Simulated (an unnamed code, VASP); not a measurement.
B2Ru3 in VASP and in the unnamed code

```xyz
5
Lattice="3.6170 0.0000 0.0000 -1.8085 3.1324 0.0000 0.0000 0.0000 4.3871" Properties=species:S:1:pos:R:3 pbc="T T T"
B     1.8085    1.0441    3.7622
B     0.0000    2.0883    0.6249
Ru    1.8085    1.0441    1.5795
Ru    0.0000    2.0883    2.8076
Ru    0.0000    0.0000    0.0000
```

Change from the starting cell: species swapped into the Ga3Ni2 type (P-3m1, No. 164).

Alike in both runs: task single point; functional PBE; k mesh 6 × 6 × 4; occupations gaussian, width 0.1 eV; no spin polarisation.

|  | VASP | unnamed code |
| --- | --- | --- |
| version | VASP 6.6.1 | unnamed code |
| potentials or method | VASP PAW PBE potentials, release 64 (B, Ru_pv) | scalar-relativistic, plane waves, PAW |
| plane-wave cutoff (eV) | 520 | 420 |
| valence electrons in the cell | 48 | 54 |

The unnamed code gave:

* gap on the k mesh at the Fermi level (eV): none
* rms of the force components (eV/Å): 0.669

Question: Estimate VASP's values.

Answer: gap on the k mesh at the Fermi level (eV): none; rms of the force components (eV/Å): 0.677.

Atom by atom the forces differ by 0.009 eV/Å (rms over components). A gap of «none» marks a metal or a gap that the smearing closes. VASP's potentials hold 48 valence electrons a cell and the unnamed code's 54, so a difference there can come from the potentials and not from the codes.

Time and hardware:

- unnamed code: 3.5 s of wall time on 1 thread of an Intel Xeon at 2.7 GHz, started by `dft run input.yaml --threads 1 --pin off --max-ram 2560MiB --backend cpu --events-out ev --progress --plain --runs-dir out`.

Each time is that of a single run on a shared host, so it is rough. A run may also have computed things that aren't shown. The unnamed code was a development build. These times show the scale of the cost.
